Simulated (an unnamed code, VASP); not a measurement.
One calculation of Ba, two programs

```
Ba
1.0
     4.34139    0.00000    0.00000
    -1.44713    4.09310    0.00000
    -1.44713   -2.04655    3.54473
Ba
1
Direct
  0.00000 0.00000 0.00000
```

Alike in both runs: functional RPBE; k mesh 8 × 8 × 8; occupations fermi-dirac, width 0.05 eV; collinear spin; fixed moment 1 μB.

|  | VASP | unnamed code |
| --- | --- | --- |
| version | VASP 6.6.1 | unnamed code |
| potentials or method | VASP PAW PBE potentials, release 64 (Ba_sv), cutoff 520 eV | all-electron LAPW, inner shells corrected to Dirac's equation |
| task | single point | atomic charges |

VASP gave:

```
pressure (GPa)                                                : 1.0
size of the moment on the site where the two differ most (μB) : 0.24
```

**Question.** Which values does the unnamed code return?

**Answer.** Pressure (GPa): 1.0; size of the moment on the site where the two differ most (μB): 0.64.

VASP's potentials were made for PBE, not for RPBE. Site moments also hang on the region over which each program counts them. The unnamed code ran all-electron here, and VASP with PAW potentials.

Spin-orbit coupling is off throughout.

Run times:

- unnamed code: 4 s of wall time on 1 thread of an Intel Xeon 6975P-C (Granite Rapids), started by `dft run input.yaml --threads 1 --pin off --max-ram 2560MiB --backend cpu --events-out ev --progress --plain --runs-dir out`.

Each run was timed once on a host shared with other jobs, which can slow it. A time includes anything else that the run computed. The unnamed code was a development build. These times show the scale of the cost.
